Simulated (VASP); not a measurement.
Write the native input for VASP 6.6.1 that does the following.

```yaml
Task: single point
Functional: PBE
Potentials_or_basis: VASP PAW PBE potentials, release 64 (Hf_pv, O)
Cutoff: 600 eV
k_mesh: 6 × 6 × 6
Occupations: gaussian, width 0.01 eV
Spin: no spin polarisation
Dipole_correction: no
Further_INCAR_settings: ALGO = Normal; EDIFF = 1e-06; NBANDS = 18
```

The structure of HfO2 lies in POSCAR:

```
HfO2
1.0
    0.0000000000      2.5291823190      2.5291823190
    2.5291823190      0.0000000000      2.5291823190
    2.5291823190      2.5291823190      0.0000000000
Hf O
1 2
Direct
    0.0000000000      0.0000000000      0.0000000000
    0.2500000000      0.2500000000      0.2500000000
    0.7500000000      0.7500000000      0.7500000000
```

The input as run:

INCAR

```
ALGO = Normal ; EDIFF = 1E-6
ENCUT = 600 ; GGA = PE
GGA_COMPAT = F ; ISIF = 2
ISMEAR = 0 ; LASPH = T
LCHARG = F ; LREAL = F
LWAVE = F ; NBANDS = 18
NELM = 120 ; PREC = Accurate
SIGMA = 0.01
```

KPOINTS

```
k-points
0
Gamma
  6 6 6
```

Potentials or basis: VASP PAW PBE potentials, release 64 (Hf_pv, O).

Run with:

```bash
$ cat potpaw_PBE.64/Hf_pv/POTCAR potpaw_PBE.64/O/POTCAR > POTCAR
$ mpirun -np 1 vasp_std > vasp.out
```

It gave:

| Property | Result |
| --- | --- |
| Pressure | 1.9 GPa |
| Band gap on the k mesh | 3.82 eV, direct |

Caveat: spin-orbit coupling is left out, which moves the levels of the heavy elements.

It took 7.8 s on 1 thread of Intel(R) Xeon(R) 6975P-C (Granite Rapids), on a shared host, peak memory 0.17 GiB.
